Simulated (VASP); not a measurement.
A run of VASP 6.6.1 is set up as follows.

File INCAR:

```
PREC = Accurate
ENCUT = 500
EDIFF = 1E-6
ISMEAR = 0
SIGMA = 0.05
LREAL = F
LASPH = T
NELM = 120
ALGO = Normal
ISIF = 2
LWAVE = F
LCHARG = F
GGA = PE
NBANDS = 12
GGA_COMPAT = F
```

KPOINTS

```
regular mesh
0
Gamma
  16 16 16
```

POSCAR

```
Cd
1.0
    0.0000000000      2.2181497500      2.2181497500
    2.2181497500      0.0000000000      2.2181497500
    2.2181497500      2.2181497500      0.0000000000
Cd
1
Direct
    0.0000000000      0.0000000000      0.0000000000
```

Potentials or basis: VASP PAW PBE potentials, release 64 (Cd).

The run is started by

```bash
$ cat potpaw_PBE.64/Cd/POTCAR > POTCAR
$ mpirun -np 1 vasp_std > vasp.out
```

**Question.** Estimate the band gap on the k mesh.

**Answer.** Zero (bands 6 and 7 overlap by 3.38 eV).

**Question.** Predict the pressure.

**Answer.** 2.6 GPa.

Cost: the PBE single point behind this needed 11 s (wall time) on one MPI rank of Intel Xeon Platinum 8488C (Sapphire Rapids). The host was shared with other jobs.
